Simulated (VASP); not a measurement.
Here is a VASP 6.6.1 calculation.

File INCAR:

```
ALGO = Normal ; EDIFF = 1E-6
ENCUT = 630 ; GGA_COMPAT = F
ISIF = 2 ; ISMEAR = -1
LASPH = T ; LCHARG = F
LREAL = F ; LWAVE = F
NBANDS = 27 ; NELM = 120
PREC = Accurate ; SIGMA = 0.1
```

The input KPOINTS:

```
k-points
0
Gamma
  18 18 8
```

File POSCAR:

```
Cd
1.0
    2.8818641727      0.0000000000      0.0000000000
   -1.4409320863      2.4957675838      0.0000000000
    0.0000000000      0.0000000000      5.6383707528
Cd
2
Direct
    0.3333333333      0.6666666667      0.2500000000
    0.6666666667      0.3333333333      0.7500000000
```

Potentials or basis: VASP PAW LDA potentials, release 64 (Cd_sv_GW).

Command:

```bash
$ cat potpaw_LDA.64/Cd_sv_GW/POTCAR > POTCAR
$ mpirun -np 1 vasp_std > vasp.out
```

Question: Estimate the band gap on the k mesh.

Answer: Zero (bands 20 and 21 overlap by 5.17 eV).

Question: What does it give for the pressure?

Answer: 0.0 GPa.

Stress tensor (GPa, compression positive):
```
 0.57  0.00  0.00
 0.00  0.57  0.00
 0.00  0.00 -1.26
```

Timing: the LDA single point behind this (2 atoms in its input) took 72 s of wall time on one MPI rank of Intel Xeon 6975P-C (Granite Rapids). The host was shared with other jobs.
